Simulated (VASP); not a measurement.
# HgTe (Fm-3m) in VASP: single point with PBE

Aim: the single point of HgTe with PBE.

Program: VASP 6.6.1. These are calculated values, not measurements. Logs are shortened: lines on timing, memory, paths and dates and some standing lists are left out, and cuts for length are marked.

## 1. The cell of the first run

The structure is cubic, space group Fm-3m (No. 225). Conventional cell: a = 6.143 Å, b = 6.143 Å, c = 6.143 Å, α = 90.00°, β = 90.00°, γ = 90.00°. Within 4.0 Å of Hg (site symmetry m-3m) lie 6 Te at 3.07 Å. Te (site symmetry m-3m) has 6 Hg at 3.07 Å within 4.0 Å.

## 2. Single point, PBE

File INCAR:

```
SYSTEM = HgTe
ALGO     = Normal         ! electronic algorithm
EDIFF    = 1E-6           ! SCF threshold, eV
ENCUT    = 520            ! plane-wave cutoff, eV
GGA      = PE             ! functional
ISIF     = 2              ! what is computed and relaxed
ISMEAR   = 0              ! smearing method
LASPH    = .True.         ! aspherical terms in the spheres
LCHARG   = .False.        ! write CHGCAR
LREAL    = .False.        ! projectors in reciprocal space
LWAVE    = .False.        ! write WAVECAR
NBANDS   = 36             ! bands
NELM     = 80             ! most SCF steps
PREC     = Accurate       ! precision mode
SIGMA    = 0.15           ! smearing width, eV
```

File KPOINTS:

```
k-points
0
Gamma
  16 16 6
  0 0 0
```

File POSCAR:

```
HgTe
1.0
    3.0715781730     -3.0715781730      0.0000000000
    3.0715781730      0.0000000000     -3.0715781730
    6.1431563459      6.1431563459      6.1431563459
Hg Te
3 3
Direct
    0.3333333333      0.3333333333      0.6666666667
    0.6666666667      0.6666666667      0.3333333333
    1.0000000000      0.0000000000      0.0000000000
    0.6666666667      0.6666666667      0.8333333333
    1.0000000000      0.0000000000      0.5000000000
    0.3333333333      0.3333333333      0.1666666667
```

Potentials or basis: VASP PAW PBE potentials, release 64 (Hg, Te).

The run is started by

```
$ cat potpaw_PBE.64/Hg/POTCAR potpaw_PBE.64/Te/POTCAR > POTCAR
$ mpirun -np 1 vasp_std > vasp.out
```

OUTCAR:

```text
SYSTEM = HgTe
   EDIFF = 1E-6
   ENCUT = 520
   GGA = PE
   ISIF = 2
   ISMEAR = 0
   LASPH = .True.
   LREAL = .False.
   NELM = 80
   PREC = Accurate

 ion  position               nearest neighbor table
   1  0.333  0.333  0.667-   4 3.07   4 3.07   4 3.07   5 3.07   5 3.07   5 3.07
   2  0.667  0.667  0.333-   6 3.07   6 3.07   5 3.07   6 3.07   5 3.07   5 3.07
   3  0.000  0.000  0.000-   4 3.07   6 3.07   4 3.07   4 3.07   6 3.07   6 3.07
   4  0.667  0.667  0.833-   1 3.07   1 3.07   1 3.07   3 3.07   3 3.07   3 3.07
   5  0.000  0.000  0.500-   1 3.07   2 3.07   2 3.07   2 3.07   1 3.07   1 3.07
   6  0.333  0.333  0.167-   2 3.07   2 3.07   2 3.07   3 3.07   3 3.07   3 3.07

  LATTYP: Found a hexagonal cell.
 ALAT       =     4.3438675101
 C/A-ratio  =     2.4494897427

  Lattice vectors:

 A1 = (  -3.0715781730,   0.0000000000,   3.0715781730)
 A2 = (   3.0715781730,  -3.0715781730,   0.0000000000)
 A3 = (   6.1431563459,   6.1431563459,   6.1431563459)

Analysis of symmetry for initial positions (statically):
=====================================================================
 Subroutine PRICEL returns following result:

  LATTYP: Found a face centered cubic cell.
 ALAT       =     6.1431563456

  Lattice vectors:

 A1 = (  -3.0715781730,  -3.0715781727,   0.0000000003)
 A2 = (   0.0000000000,  -3.0715781721,   3.0715781739)
 A3 = (  -3.0715781730,   0.0000000000,   3.0715781730)

   3 primitive cells build up your supercell.

 Routine SETGRP: Setting up the symmetry group for a
 hexagonal supercell.

 Subroutine GETGRP returns: Found 12 space group operations
 (whereof 12 operations were pure point group operations)
 out of a pool of 24 trial point group operations.

The static configuration has the point symmetry D_3d.

Analysis of symmetry for dynamics (positions and initial velocities):
=====================================================================
 Subroutine PRICEL returns following result:

  LATTYP: Found a face centered cubic cell.
 ALAT       =     6.1431563456

  Lattice vectors:

 A1 = (  -3.0715781730,  -3.0715781727,   0.0000000003)
 A2 = (   0.0000000000,  -3.0715781721,   3.0715781739)
 A3 = (  -3.0715781730,   0.0000000000,   3.0715781730)

   3 primitive cells build up your supercell.

 Routine SETGRP: Setting up the symmetry group for a
 hexagonal supercell.

 Subroutine GETGRP returns: Found 12 space group operations
 (whereof 12 operations were pure point group operations)
 out of a pool of 24 trial point group operations.

The dynamic configuration has the point symmetry D_3d.

 Subroutine INISYM returns: Found 12 space group operations
 (whereof 12 operations are pure point group operations),
 and found     3 'primitive' translations

----------------------------------------------------------------------------------------

                                     Primitive cell

  volume of cell :      57.9582

  direct lattice vectors                    reciprocal lattice vectors
    -3.071578173 -3.071578173  0.000000000    -0.162782769 -0.162782769 -0.162782769
     0.000000000 -3.071578172  3.071578174     0.162782769 -0.162782769  0.162782769
    -3.071578173  0.000000000  3.071578173    -0.162782769  0.162782769  0.162782769

  length of vectors
     4.343867510  4.343867510  4.343867510     0.281948026  0.281948026  0.281948026

  position of ions in fractional coordinates (direct lattice)
     1.000000000  1.000000000  0.000000000
     0.500000000  0.500000000  0.500000000

  ion indices of the primitive-cell ions
   primitive index   ion index
                 1           1
                 2           5

----------------------------------------------------------------------------------------

 KPOINTS: k-points

Automatic generation of k-mesh.
 Grid dimensions read from file:
 generate k-points for:   16   16    6

 Generating k-lattice:

  Cartesian coordinates                     Fractional coordinates (reciprocal lattice)
     0.006782615 -0.013565231  0.006782615     0.062500000  0.000000000  0.000000000
     0.006782615  0.006782615 -0.013565231     0.000000000  0.062500000  0.000000000
     0.009043487  0.009043487  0.009043487     0.000000000  0.000000000  0.166666667

  Length of vectors
     0.016613947  0.016613947  0.015663779

  Shift w.r.t. Gamma in fractional coordinates (k-lattice)
     0.000000000  0.000000000  0.000000000

 Subroutine IBZKPT returns following result:
 ===========================================

 Found    162 irreducible k-points:

 Following reciprocal coordinates:
            Coordinates               Weight
  0.000000  0.000000  0.000000      1.000000
  0.062500  0.000000  0.000000      6.000000
  0.125000  0.000000  0.000000      6.000000
  0.187500  0.000000  0.000000      6.000000
  0.250000  0.000000  0.000000      6.000000
  0.312500  0.000000  0.000000      6.000000
[... 16 lines left out ...]
  0.375000  0.187500  0.000000      6.000000
  0.437500  0.187500  0.000000     12.000000
 [... further k-points ...]
   k-points           NKPTS =    162   k-points in BZ     NKDIM =    162   number of bands    NBANDS=     36
   number of dos      NEDOS =    301   number of ions     NIONS =      6
   total plane-waves  NPLWV =  81920
   dimension x,y,z NGX =    32 NGY =   32 NGZ =   80
   dimension x,y,z NGXF=    64 NGYF=   64 NGZF=  160
   ions per type =               3   3
   NGX,Y,Z   is equivalent  to a cutoff of  12.25, 12.25, 12.50 a.u.
   NGXF,Y,Z  is equivalent  to a cutoff of  24.49, 24.49, 25.00 a.u.
 SYSTEM =  HgTe
   PREC   = accura    normal or accurate (medium, high low for compatibility)
   ISTART =      0    job   : 0-new  1-cont  2-samecut
   ICHARG =      2    charge: 1-file 2-atom 10-const
   ISPIN  =      1    spin polarized calculation?
   LNONCOLLINEAR =      F non collinear calculations
   LSORBIT =      F    spin-orbit coupling
   LASPH  =      T    aspherical Exc in radial PAW
   ENCUT  =  520.0 eV  38.22 Ry    6.18 a.u.   8.08  8.08 19.78*2*pi/ulx,y,z
   NELM   =     80;   NELMIN=  2; NELMDL= -5     # of ELM steps
   EDIFF  = 0.1E-05   stopping-criterion for ELM
   LREAL  =      F    real-space projection
   EDIFFG = 0.1E-04   stopping-criterion for IOM
   NSW    =      0    number of steps for IOM
   IBRION =     -1    ionic relax: 0-MD 1-quasi-New 2-CG
   NFREE  =      0    steps in history (QN), initial steepest desc. (CG)
   ISIF   =      2    stress and relaxation
   ISYM   =      2    0-nonsym 1-usesym 2-fastsym
   POTIM  = 0.5000    time-step for ionic-motion
   TEBEG  =    0.0;   TEEND  =   0.0 temperature during run
   PSTRESS=    0.0 pullay stress
   NELECT =      54.0000    total number of electrons
   NUPDOWN=      -1.0000    fix difference up-down
   EMIN   =  10.00;   EMAX   =-10.00  energy-range for DOS
   EFERMI =   0.00;   METHOD = LEGACY
   ISMEAR =     0;   SIGMA  =   0.15  broadening in eV -4-tet -1-fermi 0-gaus
   EFERMI_NEDOS =   21; number of points for ismear=-14 and -15
   IALGO  =     38    algorithm
   IMIX   =      4    mixing-type and parameters
     AMIX     =   0.40;   BMIX     =  1.00
     AMIX_MAG =   1.60;   BMIX_MAG =  1.00
  volume/ion in A,a.u.               =      28.98       195.56
  Fermi-wavevector in a.u.,A,eV,Ry     =   1.108649  2.095043 16.722958  1.229103
  Thomas-Fermi vector in A             =   2.245179
   LORBIT       =      0    0 simple, 1 ext, 2 COOP (PROOUT), +10 PAW based schemes
   GGA     = PE    functional components
   LHFCALC =     F    Hartree Fock is set to
   AEXX    =    0.0000 exact exchange contribution
   IVDW    =     0    specifies the selected vdW correction
   LEPSILON=     F    determine dielectric tensor
   LRPA    =     F    only Hartree local field effects (RPA)
 non-spin polarized calculation
 Gauss-broadening in eV      SIGMA  =   0.15
  energy-cutoff  :      520.00
  volume of cell :      173.87
 maximum number of plane-waves:      4722
   NGX = 17   NGY = 17   NGZ = 39

 number of electron      53.9999998 magnetization

 Free energy of the ion-electron system (eV)
  ---------------------------------------------------
  ext. energy  EPLUGINS =         0.00000000
  ---------------------------------------------------
  free energy    TOTEN  =       -10.05424031 eV

  energy without entropy =      -10.00731925  energy(sigma->0) =      -10.03077978

 E-fermi :   4.1576     XC(G=0):  -9.7714

 val. band max:        4.1541301368   @ k =   0.3750   0.0625   0.5000
 cond. band min:       4.1590839336   @ k =   0.5000   0.0625   0.5000
 fundamental gap:      0.0049537968
 Fermi energy:         4.1575649778

 k-point     1 :       0.0000    0.0000    0.0000
  band No.  band energies     occupation
      1      -7.7285      2.00000
      2      -6.9434      2.00000
      3      -6.9434      2.00000
      4      -2.7103      2.00000
      5      -2.7103      2.00000
      6      -2.7103      2.00000
[... 28 lines left out ...]
     35       8.8178      0.00000
     36       8.8178      0.00000

 k-point     2 :       0.0625    0.0000    0.0000
  band No.  band energies     occupation
      1      -7.6995      2.00000
      2      -6.9322      2.00000
      3      -6.9307      2.00000
      4      -2.7466      2.00000
      5      -2.7308      2.00000
      6      -2.7110      2.00000
[... 28 lines left out ...]
     35       9.2090      0.00000
     36       9.5460      0.00000

 k-point     3 :       0.1250    0.0000    0.0000
  band No.  band energies     occupation
      1      -7.6139      2.00000
      2      -6.9031      2.00000
      3      -6.8917      2.00000
      4      -2.7555      2.00000
      5      -2.7410      2.00000
      6      -2.7314      2.00000
[... 28 lines left out ...]
     35       9.8628      0.00000
     36      10.1433      0.00000
[... 742 lines left out ...]
 k-point    23 :       0.3750    0.1875    0.0000
  band No.  band energies     occupation
      1      -7.0628      2.00000
      2      -6.7131      2.00000
      3      -6.7131      2.00000
      4      -2.7102      2.00000
      5      -2.6791      2.00000
      6      -2.6216      2.00000
[... 28 lines left out ...]
     35      10.0699      0.00000
     36      10.0881      0.00000

 k-point    24 :       0.4375    0.1875    0.0000
  band No.  band energies     occupation
      1      -6.8895      2.00000
      2      -6.6874      2.00000
      3      -6.6464      2.00000
      4      -2.7420      2.00000
      5      -2.7224      2.00000
      6      -2.6596      2.00000
[... 28 lines left out ...]
     35      10.2002      0.00000
     36      10.2598      0.00000

 [... further k-points ...]

------------------------ aborting loop because EDIFF is reached ----------------------------------------

  FORCE on cell =-STRESS in cart. coord.  units (eV):
  Direction    XX          YY          ZZ          XY          YZ          ZX
  --------------------------------------------------------------------------------------
  -------------------------------------------------------------------------------------
  Total        0.1081455      0.1081455      0.1081455     -0.0113755     -0.0113755     -0.0113755
  in kB        0.9965133      0.9965133      0.9965133     -0.1048203     -0.1048203     -0.1048203
  external PRESSURE =       0.9965133 kB  Pullay stress =       0.0000000 kB

 VOLUME and BASIS-vectors are now :
 -----------------------------------------------------------------------------
  energy-cutoff  :      520.00
  volume of cell :      173.87
      direct lattice vectors                 reciprocal lattice vectors
     3.071578173 -3.071578173  0.000000000     0.108521846 -0.217043692  0.108521846
     3.071578173  0.000000000 -3.071578173     0.108521846  0.108521846 -0.217043692
     6.143156346  6.143156346  6.143156346     0.054260923  0.054260923  0.054260923

 POSITION                                       TOTAL-FORCE (eV/Angst)
 -----------------------------------------------------------------------------------
      6.14316      3.07158      3.07158        -0.000000     -0.000000     -0.000000
      6.14316     -0.00000     -0.00000        -0.000000     -0.000000     -0.000000
      0.00000      0.00000      0.00000        -0.000000     -0.000000     -0.000000
      9.21473      3.07158      3.07158        -0.000000     -0.000000      0.000000
      3.07158      3.07158      3.07158         0.000000      0.000000      0.000000
      3.07158      0.00000      0.00000        -0.000000     -0.000000     -0.000000
 -----------------------------------------------------------------------------------
    total drift:                               -0.000000     -0.000000     -0.000000

  FREE ENERGIE OF THE ION-ELECTRON SYSTEM (eV)
  ---------------------------------------------------
  free  energy   TOTEN  =       -10.0542403095 eV

  energy  without entropy=      -10.0073192473  energy(sigma->0) =      -10.03077978
```

Wall time 13 min (1 thread of Intel Xeon 8259CL, shared host); peak memory 0.85 GiB.

What came out:

```
Free energy            : -10.0542 eV
Pressure               : 0.1 GPa
Band gap on the k mesh : zero (bands 27 and 28 overlap by 1.04 eV)
```

Caveat: spin-orbit coupling is left out, which moves the levels of the heavy elements.
